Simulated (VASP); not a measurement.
# P in VASP: notebook, part 2 of 2

VASP 6.6.1. The steps go on from the part before.

## 3. Relaxation of cell and atoms, PBEsol+D3(BJ), target pressure 18.75 GPa, at which the enthalpy is minimised

This run uses another cell than the first one, of 12.30 Å³/atom.

Contents of INCAR:

```
SYSTEM = P
PREC     = Accurate       ! precision mode
ENCUT    = 500            ! plane-wave cutoff, eV
EDIFF    = 1E-7           ! SCF threshold, eV
ISMEAR   = 0              ! smearing method
SIGMA    = 0.1            ! smearing width, eV
LREAL    = .FALSE.        ! projectors in reciprocal space
LASPH    = .TRUE.         ! aspherical terms in the spheres
NELM     = 120            ! most SCF steps
ALGO     = Normal         ! electronic algorithm
ISIF     = 3              ! what is computed and relaxed
LWAVE    = .FALSE.        ! write WAVECAR
LCHARG   = .FALSE.        ! write CHGCAR
GGA      = PS             ! functional
IVDW     = 12             ! dispersion correction
IBRION   = 2              ! ionic algorithm
NSW      = 70             ! ionic steps
EDIFFG   = -0.004         ! ionic threshold
PSTRESS  = 187.5        
GGA_COMPAT= .FALSE.      
NELMIN   = 4
```

Contents of KPOINTS:

```
regular mesh
0
G
  16 16 16
  0 0 0
```

Contents of POSCAR:

```
P
1.0
    1.6321720547      0.9423349751      2.6653263644
   -1.6321720547      0.9423349751      2.6653263644
    0.0000000000     -1.8846699502      2.6653263644
P
2
Direct
    0.2500000000      0.2500000000      0.2500000000
    0.7500000000      0.7500000000      0.7500000000
```

Potentials or basis: VASP PAW PBE potentials, release 64 (P).

The run is started by

```sh
cat potpaw_PBE.64/P/POTCAR > POTCAR
mpirun -np 1 vasp_std > vasp.out
```

OUTCAR:

```text
SYSTEM = P
   PREC = Accurate
   ENCUT = 500
   EDIFF = 1E-7
   ISMEAR = 0
   LREAL = .FALSE.
   LASPH = .TRUE.
   NELM = 120
   ISIF = 3
   GGA = PS
   IVDW = 12
   IBRION = 2
   NSW = 70
   EDIFFG = -0.004
   PSTRESS = 187.5
   NELMIN = 4
 IVDW          = 12

 ion  position               nearest neighbor table
   1  0.250  0.250  0.250-   2 2.31   2 2.31   2 2.31   2 2.31   2 2.31   2 2.31
   2  0.750  0.750  0.750-   1 2.31   1 2.31   1 2.31   1 2.31   1 2.31   1 2.31

  LATTYP: Found a face centered cubic cell.
 ALAT       =     4.6164803585

  Lattice vectors:

 A1 = (   1.6321720547,   0.9423349751,   2.6653263644)
 A2 = (  -1.6321720547,   0.9423349751,   2.6653263644)
 A3 = (   0.0000000000,  -1.8846699502,   2.6653263644)

Analysis of symmetry for initial positions (statically):
=====================================================================
 Subroutine PRICEL returns following result:

  LATTYP: Found a simple cubic cell.
 ALAT       =     2.3082400176

  Lattice vectors:

 A1 = (   1.6321720547,   0.9423349751,  -1.3326631822)
 A2 = (   0.0000000000,   1.8846699502,   1.3326631822)
 A3 = (   1.6321720547,  -0.9423349751,   1.3326631822)

   2 primitive cells build up your supercell.

 Routine SETGRP: Setting up the symmetry group for a
 face centered cubic supercell.

 Subroutine GETGRP returns: Found 48 space group operations
 (whereof 48 operations were pure point group operations)
 out of a pool of 48 trial point group operations.

The static configuration has the point symmetry O_h .

Analysis of symmetry for dynamics (positions and initial velocities):
=====================================================================
 Subroutine PRICEL returns following result:

  LATTYP: Found a simple cubic cell.
 ALAT       =     2.3082400176

  Lattice vectors:

 A1 = (   1.6321720547,   0.9423349751,  -1.3326631822)
 A2 = (   0.0000000000,   1.8846699502,   1.3326631822)
 A3 = (   1.6321720547,  -0.9423349751,   1.3326631822)

   2 primitive cells build up your supercell.

 Routine SETGRP: Setting up the symmetry group for a
 face centered cubic supercell.

[... 110 lines left out ...]
   POTIM  = 0.5000    time-step for ionic-motion
   TEBEG  =    0.0;   TEEND  =   0.0 temperature during run
   PSTRESS=  187.5 pullay stress
   NELECT =      10.0000    total number of electrons
   NUPDOWN=      -1.0000    fix difference up-down
   EMIN   =  10.00;   EMAX   =-10.00  energy-range for DOS
   EFERMI =   0.00;   METHOD = LEGACY
   ISMEAR =     0;   SIGMA  =   0.10  broadening in eV -4-tet -1-fermi 0-gaus
   EFERMI_NEDOS =   21; number of points for ismear=-14 and -15
   IALGO  =     38    algorithm
   IMIX   =      4    mixing-type and parameters
     AMIX     =   0.40;   BMIX     =  1.00
     AMIX_MAG =   1.60;   BMIX_MAG =  1.00
  volume/ion in A,a.u.               =      12.30        82.99
  Fermi-wavevector in a.u.,A,eV,Ry     =   1.212785  2.291832 20.012099  1.470848
  Thomas-Fermi vector in A             =   2.348258
   LORBIT       =      0    0 simple, 1 ext, 2 COOP (PROOUT), +10 PAW based schemes
   GGA     = PS    functional components
   LHFCALC =     F    Hartree Fock is set to
   AEXX    =    0.0000 exact exchange contribution
   IVDW    =    12    specifies the selected vdW correction
   LEPSILON=     F    determine dielectric tensor
   LRPA    =     F    only Hartree local field effects (RPA)
 conjugate gradient relaxation of ions
 non-spin polarized calculation
 Gauss-broadening in eV      SIGMA  =   0.10
  energy-cutoff  :      500.00
  volume of cell :       24.60
 maximum number of plane-waves:       637
   NGX = 11   NGY = 11   NGZ = 11

--------------------------------------- Ionic step        1  -------------------------------------------

 number of electron      10.0000000 magnetization

 number of electron       9.9999998 magnetization

 Free energy of the ion-electron system (eV)
  ---------------------------------------------------
  ext. energy  EPLUGINS =         0.00000000
  ---------------------------------------------------
  free energy    TOTEN  =       -11.28403998 eV

  energy without entropy =      -11.28078982  energy(sigma->0) =      -11.28241490

------------------------ aborting loop because EDIFF is reached ----------------------------------------

 Edisp (eV)   -0.92498

 E8    (eV) :    -0.5493
[... 75 lines left out ...]
--------------------------------------- Ionic step        3  -------------------------------------------

 number of electron       9.9999998 magnetization

 Free energy of the ion-electron system (eV)
  ---------------------------------------------------
  ext. energy  EPLUGINS =         0.00000000
  ---------------------------------------------------
  free energy    TOTEN  =       -11.28626669 eV

  energy without entropy =      -11.28302838  energy(sigma->0) =      -11.28464753

 E-fermi :  12.1559     XC(G=0): -12.1167

 val. band max:       12.1262477613   @ k =  -0.2500   0.3125   0.1250
 cond. band min:      12.1901729016   @ k =   0.2500   0.1250   0.0625
 fundamental gap:      0.0639251403
 Fermi energy:        12.1558563017

 k-point     1 :       0.0000    0.0000    0.0000
  band No.  band energies     occupation
      1      -6.1953      2.00000
      2       9.8122      2.00000
      3       9.8122      2.00000
      4       9.8122      2.00000
      5      12.6838      0.00000
      6      16.1880      0.00000
      7      16.1880      0.00000
      8      16.1880      0.00000
      9      18.1419      0.00000
[... 265 lines left out ...]
 k-point    24 :      -0.0625    0.0625    0.0000
  band No.  band energies     occupation
      1      -5.9915      2.00000
      2       8.3401      2.00000
      3       9.2342      2.00000
      4       9.9985      2.00000
      5      13.6482      0.00000
      6      15.5302      0.00000
      7      16.3001      0.00000
      8      16.3991      0.00000
      9      16.4888      0.00000

 [... further k-points ...]

------------------------ aborting loop because EDIFF is reached ----------------------------------------

 Edisp (eV)   -0.92443

 E8    (eV) :    -0.5490
[... 29 lines left out ...]
  energy  without entropy=      -12.2074595535  energy(sigma->0) =      -12.20907871

  enthalpy is  TOTEN    =        -9.3305468153 eV   P V=        2.8801510558

 reached required accuracy - stopping structural energy minimisation
```

CONTCAR:

```text
P
   1.00000000000000
     1.6324873711727450    0.9425170231479763    2.6658413045668370
    -1.6324873711727450    0.9425170231479763    2.6658413045668370
     0.0000000000000000   -1.8850340462959525    2.6658413045668370
  P
     2
Direct
     0.2500000000000000    0.2500000000000000    0.2500000000000000
     0.7500000000000000    0.7500000000000000    0.7500000000000000

  0.00000000E+00  0.00000000E+00  0.00000000E+00
  0.00000000E+00  0.00000000E+00  0.00000000E+00
```

Run time: 28 s. Hardware: 1 thread of Intel Xeon 8481C, shared host; peak memory 0.16 GiB.

What came out:

```
Free energy                                                : -12.2107 eV
Relaxed volume                                             : 12.31 Å³/atom
Relaxed cell                                               : a = 3.265 Å, b = 3.265 Å, c = 3.265 Å, α = 60.00°, β = 60.00°, γ = 60.00°
Space group after relaxing (to 0.1 Å)                      : Pm-3m (No. 221)
Energy change on relaxing (the run minimises the enthalpy) : -0.8 meV/atom
Ionic steps                                                : 3
Pressure after relaxing                                    : 18.8 GPa
Band gap on the k mesh                                     : zero (bands 5 and 6 overlap by 3.61 eV)
Dispersion energy per atom                                 : -0.462 eV
```

The path:
```tsv
step	energy change (eV)	largest force (eV/Å)	pressure (GPa)	volume (Å³)
1	0.0000	0.0000	18.88	24.60
2	-0.0043	0.0000	18.57	24.63
3	-0.0017	0.0000	18.76	24.61
```

Final structure:
```yaml
crystal:
  lattice:
    - [1.63249, 0.94252, 2.66584]
    - [-1.63249, 0.94252, 2.66584]
    - [0.00000, -1.88503, 2.66584]
  atoms:
    - { symbol: P, position: [0.25000, 0.25000, 0.25000] }
    - { symbol: P, position: [0.75000, 0.75000, 0.75000] }
```

Caveat: the cell is relaxed towards a set pressure, so the run minimises the enthalpy, not the energy; the PAW data sets were made with another functional, which shifts forces and pressure a little.

## 4. Single point, PBEsol+D3(BJ)

Contents of INCAR:

```
PREC = Accurate
ENCUT = 500
EDIFF = 1E-6
ISMEAR = 0
SIGMA = 0.1
LREAL = F
LASPH = T
NELM = 120
ALGO = Normal
ISIF = 2
LWAVE = F
LCHARG = F
GGA = PS
IVDW = 12
NBANDS = 12
GGA_COMPAT = F
```

Contents of KPOINTS:

```
regular mesh
0
Gamma
  15 15 15
```

Contents of POSCAR:

```
P
1.0
    1.6481636764      0.9515677422      2.6910133177
   -1.6481636764      0.9515677422      2.6910133177
    0.0000000000     -1.9031354844      2.6910133177
P
2
Direct
    0.2499995810      0.2499995810      0.2499995810
    0.7500004190      0.7500004190      0.7500004190
```

Potentials or basis: VASP PAW PBE potentials, release 64 (P).

The run is started by

```sh
cat potpaw_PBE.64/P/POTCAR > POTCAR
mpirun -np 1 vasp_std > vasp.out
```

OUTCAR:

```text
PREC = Accurate
   ENCUT = 500
   EDIFF = 1E-6
   ISMEAR = 0
   LREAL = F
   LASPH = T
   NELM = 120
   ISIF = 2
   GGA = PS
   IVDW = 12
 IVDW          = 12

 ion  position               nearest neighbor table
   1  0.250  0.250  0.250-   2 2.33   2 2.33   2 2.33   2 2.33   2 2.33   2 2.33
   2  0.750  0.750  0.750-   1 2.33   1 2.33   1 2.33   1 2.33   1 2.33   1 2.33

  LATTYP: Found a trigonal (rhomboedric) cell.
 ALAT       =     3.2959789666
 COS(alpha) =     0.4998942940

  Lattice vectors:

 A1 = (   1.6481636764,   0.9515677422,   2.6910133177)
 A2 = (  -1.6481636764,   0.9515677422,   2.6910133177)
 A3 = (   0.0000000000,  -1.9031354844,   2.6910133177)

Analysis of symmetry for initial positions (statically):
=====================================================================
 Subroutine PRICEL returns following result:

  LATTYP: Found a trigonal (rhomboedric) cell.
 ALAT       =     2.3307283488
 COS(alpha) =    -0.0001056948

  Lattice vectors:

 A1 = (   0.0000000000,   1.9031354844,   1.3454998936)
 A2 = (  -1.6481636764,  -0.9515677422,   1.3455134241)
 A3 = (   1.6481636764,  -0.9515677422,   1.3454998936)

   2 primitive cells build up your supercell.

 Routine SETGRP: Setting up the symmetry group for a
 trigonal (rhombohedral) supercell.

 Subroutine GETGRP returns: Found 12 space group operations
 (whereof 12 operations were pure point group operations)
 out of a pool of 12 trial point group operations.

The static configuration has the point symmetry D_3d.

Analysis of symmetry for dynamics (positions and initial velocities):
=====================================================================
 Subroutine PRICEL returns following result:

  LATTYP: Found a trigonal (rhomboedric) cell.
 ALAT       =     2.3307283488
 COS(alpha) =    -0.0001056948

  Lattice vectors:

[... 136 lines left out ...]
   GGA     = PS    functional components
   LHFCALC =     F    Hartree Fock is set to
   AEXX    =    0.0000 exact exchange contribution
   IVDW    =    12    specifies the selected vdW correction
   LEPSILON=     F    determine dielectric tensor
   LRPA    =     F    only Hartree local field effects (RPA)
 non-spin polarized calculation
 Gauss-broadening in eV      SIGMA  =   0.10
  energy-cutoff  :      500.00
  volume of cell :       25.32
 maximum number of plane-waves:       656
   NGX = 13   NGY = 13   NGZ = 13

 number of electron      10.0000000 magnetization

 Free energy of the ion-electron system (eV)
  ---------------------------------------------------
  ext. energy  EPLUGINS =         0.00000000
  ---------------------------------------------------
  free energy    TOTEN  =       -11.38214970 eV

  energy without entropy =      -11.37829841  energy(sigma->0) =      -11.38022406

 E-fermi :  11.7965     XC(G=0): -11.9895

 val. band max:       11.7799384653   @ k =  -0.4000   0.1333   0.0000
 cond. band min:      11.7983546708   @ k =   0.4000   0.3333   0.3333
 fundamental gap:      0.0184162054
 Fermi energy:        11.7965325584

 k-point     1 :       0.0000    0.0000    0.0000
  band No.  band energies     occupation
      1      -6.3241      2.00000
      2       9.3808      2.00000
      3       9.3808      2.00000
      4       9.3840      2.00000
      5      11.8250      0.68749
      6      15.8388      0.00000
      7      15.8388      0.00000
      8      15.8420      0.00000
      9      17.5084      0.00000
     10      17.5096      0.00000
     11      17.5096      0.00000
     12      18.3329      0.00000
[... 331 lines left out ...]
 k-point    24 :       0.2000    0.1333   -0.0000
  band No.  band energies     occupation
      1      -5.5613      2.00000
      2       6.3720      2.00000
      3       8.0334      2.00000
      4       8.4934      2.00000
      5      11.2759      2.00000
      6      14.4837      0.00000
      7      15.0371      0.00000
      8      16.8752      0.00000
      9      17.7921      0.00000
     10      18.6818      0.00000
     11      18.7588      0.00000
     12      20.1865      0.00000

 [... further k-points ...]

------------------------ aborting loop because EDIFF is reached ----------------------------------------

 Edisp (eV)   -0.89766

 E8    (eV) :    -0.5329

  FORCE on cell =-STRESS in cart. coord.  units (eV):
  Direction    XX          YY          ZZ          XY          YZ          ZX
  --------------------------------------------------------------------------------------
  -------------------------------------------------------------------------------------
  Total       1.99352     1.99352     1.99602     0.00000    -0.00000     0.00000
  in kB     126.13195   126.13195   126.28956     0.00000    -0.00000     0.00000
  external pressure =      126.18 kB  Pullay stress =        0.00 kB

 VOLUME and BASIS-vectors are now :
 -----------------------------------------------------------------------------
  energy-cutoff  :      500.00
  volume of cell :       25.32
      direct lattice vectors                 reciprocal lattice vectors
     1.648163676  0.951567742  2.691013318     0.303367928  0.175149555  0.123869076
    -1.648163676  0.951567742  2.691013318    -0.303367928  0.175149555  0.123869076
     0.000000000 -1.903135484  2.691013318     0.000000000 -0.350299110  0.123869076

 POSITION                                       TOTAL-FORCE (eV/Angst)
 -----------------------------------------------------------------------------------
      0.00000      0.00000      2.01826         0.000000      0.000000     -0.000000
      0.00000      0.00000      6.05478         0.000000     -0.000000      0.000000
 -----------------------------------------------------------------------------------
    total drift:                                0.000000     -0.000000     -0.000000

  FREE ENERGIE OF THE ION-ELECTRON SYSTEM (eV)
  ---------------------------------------------------
  free  energy   TOTEN  =       -12.2798067709 eV

  energy  without entropy=      -12.2759554814  energy(sigma->0) =      -12.27788113
```

stdout:

```text
POSCAR found type information on POSCAR P
 POSCAR found :  1 types and       2 ions
 scaLAPACK will be used
 -----------------------------------------------------------------------------
|                                                                             |
|                                                                             |
|     You enforced a specific xc type in the INCAR file but a different       |
|     I HOPE YOU KNOW WHAT YOU ARE DOING!                                     |
|                                                                             |
 -----------------------------------------------------------------------------

 LDA part: xc-table for (Slater+PW92), standard interpolation
 POSCAR, INCAR and KPOINTS ok, starting setup
 FFT: planning ... GRIDC
 FFT: planning ... GRID_SOFT
 FFT: planning ... GRID
 WAVECAR not read
 entering main loop
```

Run time: 46 s. Hardware: 1 thread of Intel Xeon 8481C, shared host; peak memory 0.2 GiB.

Results:

| Item | Value |
| --- | --- |
| Free energy | -12.2798 eV |
| Pressure | 12.6 GPa |
| Band gap on the k mesh | zero (bands 5 and 6 overlap by 3.11 eV) |
| Dispersion energy per atom | -0.449 eV |

Levels at points of the mesh, in eV from the Fermi level:
| k point | band 1 | band 2 | band 3 | band 4 | band 5 | band 6 | band 7 | band 8 | band 9 | band 10 |
| --- | --- | --- | --- | --- | --- | --- | --- | --- | --- | --- |
| (0.00, 0.00, 0.00) | -18.12 | -2.42 | -2.42 | -2.41 | 0.03 | 4.04 | 4.04 | 4.05 | 5.71 | 5.71 |

Caveat: the cell stands under pressure; the PAW data sets were made with another functional, which shifts forces and pressure a little.

## 5. Summary

```tsv
task	cell	k mesh	gap on the mesh (eV)	pressure (GPa)
single point	a = 3.298 Å, angles 60.0°, 2 atoms	16 × 16 × 16	none	12.6
relaxation of cell and atoms	relaxed to 18.75 GPa from a = 3.264 Å, angles 60.0°, 2 atoms	16 × 16 × 16	none	18.8
single point	a = 3.296 Å, angles 60.0°, 2 atoms	15 × 15 × 15	none	12.6
```

Alike in all rows: level PBEsol+D3(BJ); potentials or basis VASP PAW PBE potentials, release 64 (P); no spin polarisation; cutoff (eV) 500; smearing gaussian 0.1 eV.

Caveats: the PAW data sets were made with another functional, which shifts forces and pressure a little; the cell stands under pressure (at least some runs); the cell is relaxed towards a set pressure, so the run minimises the enthalpy, not the energy (at least some runs).

Absolute energies hang on the potentials; compare differences alone.

The gap in the log of VASP goes by the Fermi energy; the results here count the filled bands.